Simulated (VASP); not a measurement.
HfIn4SiO6:

```
Hf In Si O
1.0
     2.71585   -4.70357    0.00833
     2.71585    4.70357    0.00833
    -1.87915    0.00000    7.40127
Hf In Si O
1 4 1 6
Direct
  0.78835 0.21165 0.00000
  0.62175 0.37825 0.50000
  0.45502 0.54498 0.00000
  0.28407 0.71593 0.50000
  0.95814 0.04186 0.50000
  0.12168 0.87832 0.00000
  0.06219 0.11415 0.86666
  0.88585 0.93781 0.13334
  0.79490 0.53784 0.86663
  0.46216 0.20510 0.13337
  0.15352 0.62879 0.13333
  0.37121 0.84648 0.86667
```

| Quantity | Value |
| --- | --- |
| Program | VASP 6.6.1 |
| Task | relaxation of cell and atoms |
| Functional | RPBE |
| Potentials or basis | VASP PAW PBE potentials, release 64 (Hf_pv, In_d, Si, O) |
| Cutoff | 600 eV |
| k mesh | 4 × 4 × 3 |
| Occupations | fermi-dirac, width 0.05 eV |
| Spin | no spin polarisation |

At the start: pressure 2.1 GPa; volume 15.77 Å³/atom.

Question: How do energy, volume and symmetry change on relaxing?

Answer: Over 11 steps the energy falls by 3.4 meV/atom and the volume is 16.22 Å³/atom (+2.9 %); space group C2 (No. 5, to 0.1 Å) before and after.

Step by step:
```tsv
step	energy change (eV)	largest force (eV/Å)	pressure (GPa)	volume (Å³)
1	0.0000	0.1877	2.07	189.24
2	-0.0167	0.2784	-1.35	194.87
3	-0.0258	0.1747	-0.13	192.73
4	-0.0350	0.0745	0.00	193.26
5	-0.0371	0.0809	0.10	193.63
6	-0.0392	0.0419	0.04	194.03
7	-0.0397	0.0472	-0.01	194.34
8	-0.0402	0.0167	0.06	194.43
9	-0.0403	0.0102	0.10	194.47
10	-0.0402	0.0178	-0.11	194.90
11	-0.0403	0.0054	0.00	194.66
```

Final structure:
```yaml
crystal:
  lattice:
    - [2.72494, -4.71994, 0.00950]
    - [2.72494, 4.71994, 0.00950]
    - [-1.88274, 0.00000, 7.56109]
  atoms:
    - { symbol: Hf, position: [0.78829, 0.21171, 0.00000] }
    - { symbol: In, position: [0.62118, 0.37881, 0.50000] }
    - { symbol: In, position: [0.45495, 0.54505, 0.00000] }
    - { symbol: In, position: [0.28566, 0.71434, 0.50000] }
    - { symbol: In, position: [0.95722, 0.04278, 0.50000] }
    - { symbol: Si, position: [0.12163, 0.87837, 0.00000] }
    - { symbol: O, position: [0.06076, 0.11417, 0.86816] }
    - { symbol: O, position: [0.88583, 0.93924, 0.13184] }
    - { symbol: O, position: [0.79589, 0.53660, 0.86812] }
    - { symbol: O, position: [0.46340, 0.20411, 0.13188] }
    - { symbol: O, position: [0.15059, 0.62656, 0.13175] }
    - { symbol: O, position: [0.37344, 0.84941, 0.86825] }
```

Caveat: the PAW data sets were made with another functional, which shifts forces and pressure a little.

Timing: the RPBE cell relaxation behind this (12 atoms in its input) took 48 min of wall time on one MPI rank of virtual AMD Turin. Launch command: `mpirun -np 1 vasp_std > vasp.out`. The host was shared, so the time is rough.
